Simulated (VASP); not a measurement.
# KRb2FeF6 in VASP: single point with r2SCAN

Aim: the single point of KRb2FeF6 with r2SCAN.

Program: VASP 6.6.1. These are calculated values, not measurements. Logs are shortened: lines on timing, memory, paths and dates and some standing lists are left out, and cuts for length are marked.

## (1) The cell of the first run

The cell holds a slab with vacuum, 10 atoms: a = 6.235 Å, b = 6.321 Å, c = 13.854 Å, α = 90.00°, β = 90.00°, γ = 61.67°.

## (2) Single point, r2SCAN

Contents of POSCAR:

```
KRb2FeF6
1.0
    6.2347760000      0.0000000000      0.0000000000
    2.9996400000      5.5637000000      0.0000000000
    0.0000000000      0.0000000000     13.8543860000
Fe F Rb K
1 6 2 1
Direct
    0.2075250000      0.1967210000      0.2309090000
    0.3560410000      0.3445320000      0.1548890000
    0.0568230000      0.4766340000      0.3118140000
    0.0605190000      0.0485310000      0.3123140000
    0.3451900000      0.9164060000      0.1504910000
    0.4937210000      0.0469820000      0.3132420000
    0.9185260000      0.3418060000      0.1558030000
    0.5323180000      0.5177220000      0.3268110000
    0.8765580000      0.8625760000      0.1399710000
    0.5443400000      0.5350700000      0.0469270000
```

Contents of INCAR.step1:

```
ALGO = Normal ; EDIFF = 1E-4
ENCUT = 520 ; GGA = PE
ISMEAR = 0 ; LASPH = True
LCHARG = False ; LMAXMIX = 4
LREAL = False ; LWAVE = True
NELM = 100 ; PREC = Accurate
SIGMA = 0.1
```

Contents of INCAR.step2:

```
ALGO = Normal ; EDIFF = 1E-6
ENCUT = 520 ; ISIF = 2
ISMEAR = -1 ; ISTART = 1
LASPH = True ; LCHARG = False
LMAXMIX = 4 ; LMIXTAU = True
LORBIT = 11 ; LREAL = False
LWAVE = False ; METAGGA = R2SCAN
NELM = 100 ; PREC = Accurate
SIGMA = 0.1
```

Contents of KPOINTS:

```
Automatic mesh
0
Gamma
  4 3 1
  0.5 0.5 0
```

Potentials or basis: VASP PAW PBE potentials, release 64 (Fe, F, Rb_sv, K_sv).

The run is started by

```console
$ cat potpaw_PBE.64/Fe/POTCAR potpaw_PBE.64/F/POTCAR potpaw_PBE.64/Rb_sv/POTCAR potpaw_PBE.64/K_sv/POTCAR > POTCAR
$ cp INCAR.step1 INCAR
$ mpirun -np 1 vasp_std > vasp.out
$ cp INCAR.step2 INCAR
$ mpirun -np 1 vasp_std > vasp.out
```

OUTCAR:

```text
EDIFF = 1E-6
   ENCUT = 520
   ISIF = 2
   ISMEAR = -1
   ISTART = 1
   LASPH = True
   LORBIT = 11
   LREAL = False
   METAGGA = R2SCAN
   NELM = 100
   PREC = Accurate

 ion  position               nearest neighbor table
   1  0.208  0.197  0.231-   7 1.90   2 1.91   5 1.92   3 1.92   6 1.94   4 1.95   8 3.73   9 3.80
                             9 3.88   9 3.91   8 3.94   8 4.00
   2  0.356  0.345  0.155-   1 1.91  10 2.53   8 3.04   9 3.23   9 3.24
   3  0.057  0.477  0.312-   1 1.92   8 3.10   8 3.16   9 3.21
   4  0.061  0.049  0.312-   1 1.95   9 3.11   8 3.23   8 3.25
   5  0.345  0.916  0.150-   1 1.92  10 2.56   9 3.10   9 3.17   8 3.30
   6  0.494  0.047  0.313-   1 1.94   8 3.10   9 3.19   8 3.24
   7  0.919  0.342  0.156-   1 1.90  10 2.55   9 3.17   8 3.18   9 3.18
   8  0.532  0.518  0.327-   2 3.04   6 3.10   3 3.10   3 3.16   7 3.18   4 3.23   6 3.24   4 3.25
                             5 3.30   1 3.73  10 3.88   1 3.94   1 4.00   9 4.44   9 4.47   9 4.53
   9  0.877  0.863  0.140-   5 3.10   4 3.11   5 3.17   7 3.17   7 3.18   6 3.19   3 3.21   2 3.23
                             2 3.24  10 3.78   1 3.80   1 3.88  10 3.89   1 3.91  10 3.96   8 4.44
  10  0.544  0.535  0.047-   2 2.53   7 2.55   5 2.56   9 3.78   8 3.88   9 3.89   9 3.96

  LATTYP: Found a simple monoclinic cell.
 ALAT       =     6.2347760000
 B/A-ratio  =     2.2221144753
 C/A-ratio  =     1.0137985291
 COS(beta)  =    -0.4745660047

  Lattice vectors:

 A1 = (   6.2347760000,   0.0000000000,   0.0000000000)
 A2 = (   0.0000000000,   0.0000000000,  13.8543860000)
 A3 = (  -2.9996400000,  -5.5637000000,   0.0000000000)

Analysis of symmetry for initial positions (statically):
=====================================================================
 Subroutine PRICEL returns:
 Original cell was already a primitive cell.

 Routine SETGRP: Setting up the symmetry group for a
 simple monoclinic supercell.

 Subroutine GETGRP returns: Found  1 space group operations
 (whereof  1 operations were pure point group operations)
 out of a pool of  4 trial point group operations.

The static configuration has the point symmetry C_1 .

Analysis of symmetry for dynamics (positions and initial velocities):
=====================================================================
 Subroutine PRICEL returns:
 Original cell was already a primitive cell.

 Routine SETGRP: Setting up the symmetry group for a
 simple monoclinic supercell.

 Subroutine GETGRP returns: Found  1 space group operations
 (whereof  1 operations were pure point group operations)
 out of a pool of  4 trial point group operations.

The dynamic configuration has the point symmetry C_1 .

 Subroutine INISYM returns: Found  1 space group operations
 (whereof  1 operations are pure point group operations),
 and found     1 'primitive' translations

----------------------------------------------------------------------------------------

                                     Primitive cell

  volume of cell :     480.5868

  direct lattice vectors                    reciprocal lattice vectors
     6.234776000  0.000000000  0.000000000     0.160390686 -0.086473807  0.000000000
     2.999640000  5.563700000  0.000000000     0.000000000  0.179736506  0.000000000
     0.000000000  0.000000000 13.854386000     0.000000000  0.000000000  0.072179308

  length of vectors
     6.234776000  6.320806738 13.854386000     0.182216606  0.179736506  0.072179308

  position of ions in fractional coordinates (direct lattice)
     0.207525000  0.196721000  0.230909000
     0.356041000  0.344532000  0.154889000
     0.056823000  0.476634000  0.311814000
     0.060519000  0.048531000  0.312314000
     0.345190000  0.916406000  0.150491000
     0.493721000  0.046982000  0.313242000
     0.918526000  0.341806000  0.155803000
     0.532318000  0.517722000  0.326811000
     0.876558000  0.862576000  0.139971000
     0.544340000  0.535070000  0.046927000

  ion indices of the primitive-cell ions
   primitive index   ion index
                 1           1
                 2           2
                 3           3
                 4           4
                 5           5
                 6           6
                 7           7
                 8           8
                 9           9
                10          10

----------------------------------------------------------------------------------------

 KPOINTS: Automatic mesh

Automatic generation of k-mesh.
 Grid dimensions read from file:
 generate k-points for:    4    3    1

 Generating k-lattice:

  Cartesian coordinates                     Fractional coordinates (reciprocal lattice)
     0.040097672 -0.021618452  0.000000000     0.250000000 -0.000000000  0.000000000
     0.000000000  0.059912169  0.000000000     0.000000000  0.333333333  0.000000000
     0.000000000  0.000000000  0.072179308     0.000000000  0.000000000  1.000000000

  Length of vectors
     0.045554151  0.059912169  0.072179308

  Shift w.r.t. Gamma in fractional coordinates (k-lattice)
     0.500000000  0.500000000  0.000000000

 Subroutine IBZKPT returns following result:
 ===========================================

 Found      6 irreducible k-points:

 Following reciprocal coordinates:
            Coordinates               Weight
  0.125000  0.166667  0.000000      2.000000
  0.375000  0.166667  0.000000      2.000000
 -0.375000  0.166667  0.000000      2.000000
 -0.125000  0.166667  0.000000      2.000000
  0.125000  0.500000  0.000000      2.000000
  0.375000  0.500000  0.000000      2.000000
   k-points           NKPTS =      6   k-points in BZ     NKDIM =      6   number of bands    NBANDS=     46
   number of dos      NEDOS =    301   number of ions     NIONS =     10
   total plane-waves  NPLWV = 248832
   dimension x,y,z NGX =    48 NGY =   48 NGZ =  108
   dimension x,y,z NGXF=    96 NGYF=   96 NGZF=  216
   ions per type =               1   6   2   1
   NGX,Y,Z   is equivalent  to a cutoff of  12.80, 12.62, 12.96 a.u.
   NGXF,Y,Z  is equivalent  to a cutoff of  25.60, 25.25, 25.92 a.u.
 SYSTEM =  unknown system
   PREC   = accura    normal or accurate (medium, high low for compatibility)
   ISTART =      1    job   : 0-new  1-cont  2-samecut
   ICHARG =      0    charge: 1-file 2-atom 10-const
   ISPIN  =      1    spin polarized calculation?
   LNONCOLLINEAR =      F non collinear calculations
   LSORBIT =      F    spin-orbit coupling
   LASPH  =      T    aspherical Exc in radial PAW
   ENCUT  =  520.0 eV  38.22 Ry    6.18 a.u.  11.59 11.75 25.76*2*pi/ulx,y,z
   NELM   =    100;   NELMIN=  2; NELMDL=  0     # of ELM steps
   EDIFF  = 0.1E-05   stopping-criterion for ELM
   LREAL  =      F    real-space projection
   EDIFFG = 0.1E-04   stopping-criterion for IOM
   NSW    =      0    number of steps for IOM
   IBRION =     -1    ionic relax: 0-MD 1-quasi-New 2-CG
   NFREE  =      0    steps in history (QN), initial steepest desc. (CG)
   ISIF   =      2    stress and relaxation
   ISYM   =      2    0-nonsym 1-usesym 2-fastsym
   POTIM  = 0.5000    time-step for ionic-motion
   TEBEG  =    0.0;   TEEND  =   0.0 temperature during run
   PSTRESS=    0.0 pullay stress
   NELECT =      77.0000    total number of electrons
   NUPDOWN=      -1.0000    fix difference up-down
   EMIN   =  10.00;   EMAX   =-10.00  energy-range for DOS
   EFERMI =   0.00;   METHOD = LEGACY
   ISMEAR =    -1;   SIGMA  =   0.10  broadening in eV -4-tet -1-fermi 0-gaus
   EFERMI_NEDOS =   21; number of points for ismear=-14 and -15
   IALGO  =     38    algorithm
   IMIX   =      4    mixing-type and parameters
     AMIX     =   0.40;   BMIX     =  1.00
     AMIX_MAG =   1.60;   BMIX_MAG =  1.00
  volume/ion in A,a.u.               =      48.06       324.32
  Fermi-wavevector in a.u.,A,eV,Ry     =   0.889162  1.680273 10.756901  0.790610
  Thomas-Fermi vector in A             =   2.010687
   LORBIT       =     11    0 simple, 1 ext, 2 COOP (PROOUT), +10 PAW based schemes
   METAGGA = R2SCAN    functional components
   LHFCALC =     F    Hartree Fock is set to
   AEXX    =    0.0000 exact exchange contribution
   IVDW    =     0    specifies the selected vdW correction
   LEPSILON=     F    determine dielectric tensor
   LRPA    =     F    only Hartree local field effects (RPA)
 non-spin polarized calculation
  energy-cutoff  :      520.00
  volume of cell :      480.59
 maximum number of plane-waves:     12939
 NGX is ok and might be reduce to    48
   NGX = 23   NGY = 23   NGZ = 51

 number of electron      76.9999970 magnetization

 Free energy of the ion-electron system (eV)
  ---------------------------------------------------
  ext. energy  EPLUGINS =         0.00000000
  ---------------------------------------------------
  free energy    TOTEN  =       -91.28059461 eV

  energy without entropy =      -91.01149657  energy(sigma->0) =      -91.14604559

 E-fermi :  -1.8088     XC(G=0):  -3.8562

 val. band max:       -1.9482819962   @ k =  -0.3750   0.1667   0.0000
 cond. band min:      -0.3927912984   @ k =   0.1250   0.1667   0.0000
 fundamental gap:      1.5554906978
 Fermi energy:        -1.8087708130

 k-point     1 :       0.1250    0.1667    0.0000
  band No.  band energies     occupation
      1     -34.7490      2.00000
      2     -29.8839      2.00000
      3     -28.3427      2.00000
      4     -26.2174      2.00000
      5     -26.0109      2.00000
      6     -25.9894      2.00000
[... 283 lines left out ...]
     45       2.6673      0.00000
     46       3.1817      0.00000

------------------------ aborting loop because EDIFF is reached ----------------------------------------

  FORCE on cell =-STRESS in cart. coord.  units (eV):
  Direction    XX          YY          ZZ          XY          YZ          ZX
  --------------------------------------------------------------------------------------
  -------------------------------------------------------------------------------------
  Total       -6.3225471     -7.2940254     -6.6502220      0.5036192      0.3640516      0.5778876
  in kB      -21.0780687    -24.3167768    -22.1704690      1.6789626      1.2136731      1.9265582
  external PRESSURE =     -22.5217715 kB  Pullay stress =       0.0000000 kB

 VOLUME and BASIS-vectors are now :
 -----------------------------------------------------------------------------
  energy-cutoff  :      520.00
  volume of cell :      480.59
      direct lattice vectors                 reciprocal lattice vectors
     6.234776000  0.000000000  0.000000000     0.160390686 -0.086473807  0.000000000
     2.999640000  5.563700000  0.000000000     0.000000000  0.179736506  0.000000000
     0.000000000  0.000000000 13.854386000     0.000000000  0.000000000  0.072179308

 POSITION                                       TOTAL-FORCE (eV/Angst)
 -----------------------------------------------------------------------------------
      1.88396      1.09450      3.19910        -0.339305     -0.293141      2.994828
      3.25331      1.91687      2.14589         0.168357      0.108766     -0.496827
      1.78401      2.65185      4.31999         0.296219     -0.762418     -0.965571
      0.52290      0.27001      4.32692         0.736379      0.437761     -1.276980
      4.90107      5.09861      2.08496         0.027406     -0.257767     -0.560357
      3.21917      0.26139      4.33978        -0.658590      0.610053     -1.193844
      6.75210      1.90171      2.15855        -0.287642      0.116473     -0.763942
      4.87186      2.88045      4.52777         0.046635      0.000175     -0.041157
      8.05256      4.79911      1.93921         0.031291      0.062904      1.522505
      4.99886      2.97697      0.65014        -0.020751     -0.022807      0.781344
 -----------------------------------------------------------------------------------
    total drift:                               -0.001559      0.003581      0.004117

  FREE ENERGIE OF THE ION-ELECTRON SYSTEM (eV)
  ---------------------------------------------------
  free  energy   TOTEN  =       -91.2805946066 eV

  energy  without entropy=      -91.0114965671  energy(sigma->0) =      -91.14604559

 total charge

# of ion       s       p       d       tot
------------------------------------------
    1        0.334   0.527   6.049   6.910
    2        1.736   4.374   0.000   6.110
    3        1.739   4.337   0.000   6.076
    4        1.739   4.330   0.000   6.069
    5        1.736   4.372   0.000   6.108
    6        1.739   4.332   0.000   6.071
    7        1.736   4.374   0.000   6.111
    8        1.934   5.411   0.009   7.354
    9        1.936   5.400   0.014   7.350
   10        1.956   5.675   0.029   7.659
--------------------------------------------------
tot         16.584  43.133   6.101  65.818
```

Wall time 11 min (1 thread of Intel Xeon Platinum 8488C (Sapphire Rapids), shared host); peak memory 0.67 GiB.

Results:

| Quantity | Value |
| --- | --- |
| Free energy | -91.2806 eV |
| Largest force | 3.028 eV/Å |
| Valence electrons inside the program's atomic spheres | Fe 6.91; F 6.11, 6.08, 6.07; Rb 7.35; K 7.66 |

Forces in eV/Å, atoms in the order of the input:
```
Fe  -0.339 -0.293  2.995
F    0.168  0.109 -0.497
F    0.296 -0.762 -0.966
F    0.736  0.438 -1.277
F    0.027 -0.258 -0.560
F   -0.659  0.610 -1.194
F   -0.288  0.116 -0.764
Rb   0.047  0.000 -0.041
Rb   0.031  0.063  1.523
K   -0.021 -0.023  0.781
```

Levels at points of the mesh, in eV from the Fermi level:
| k point | band 37 | band 38 | band 39 | band 40 | band 41 | band 42 |
| --- | --- | --- | --- | --- | --- | --- |
| (0.12, 0.17, 0.00) | -0.17 | -0.17 | -0.17 | 1.42 | 2.27 | 2.30 |

Caveat: the k points lie up to 0.38 Å⁻¹ apart; the PAW data sets were made with another functional, which shifts forces and pressure a little; an odd number of electrons without spin polarisation forces a metal; a magnetic or distorted state may lie lower; the run has no spin polarisation; semilocal functionals often make such compounds metallic where correlation or magnetic order opens a gap, which also shifts bond lengths. Spin polarisation is off, so any magnetic state and its effect on volume and gap are missing.
